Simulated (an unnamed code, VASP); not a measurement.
**One calculation of Lu, two programs**

```
Lu
1.0
     3.50990    0.00000    0.00000
    -1.75495    3.03966    0.00000
     0.00000    0.00000    5.56660
Lu
2
Cartesian
  0.0000 2.0264 1.3917
  1.7549 1.0132 4.1749
```

Alike in both runs: task electric field gradients; functional PBEsol; k mesh 13 × 13 × 8; occupations fermi-dirac, width 0.03 eV; no spin polarisation.

```csv
,VASP,unnamed code
version,VASP 6.6.1,unnamed code
potentials or method,"VASP PAW PBE potentials, release 64 (Lu)","PAW with the unnamed code's default frozen-core files, scalar-relativistic"
plane-wave cutoff (eV),520,420
valence electrons in the cell,50,50
```

VASP gave:

- pressure (GPa): -3.3
- traceless stress, the component that is largest in VASP (GPa): -0.80
- size of Vzz on the site where it differs most (V/Å²): 54.1

Question: Estimate the unnamed code's values.

Answer: Pressure (GPa): -3.4; traceless stress, the component that is largest in VASP (GPa): -0.80; size of Vzz on the site where it differs most (V/Å²): 46.4.

VASP's potentials were made for PBE, not for PBEsol. With one functional, cell and mesh, what is left measures potentials, basis and numerics.

Neither program's run includes spin-orbit coupling.

How long it took:

|  | VASP | unnamed code |
| --- | --- | --- |
| wall time | not given | 16 s |
| run on | 1 core | 1 thread |
| processor | Intel Xeon 8259CL | Arm Neoverse V2 |
| launch command | `mpirun -np 1 vasp_std > vasp.out` | `dft run input.yaml --threads 1 --pin off --max-ram 2048MiB --backend cpu --events-out ev --progress --plain --runs-dir out` |

Each time is that of a single run on a shared host, so it is rough. A time includes anything else that the run computed. The unnamed code was a development build.
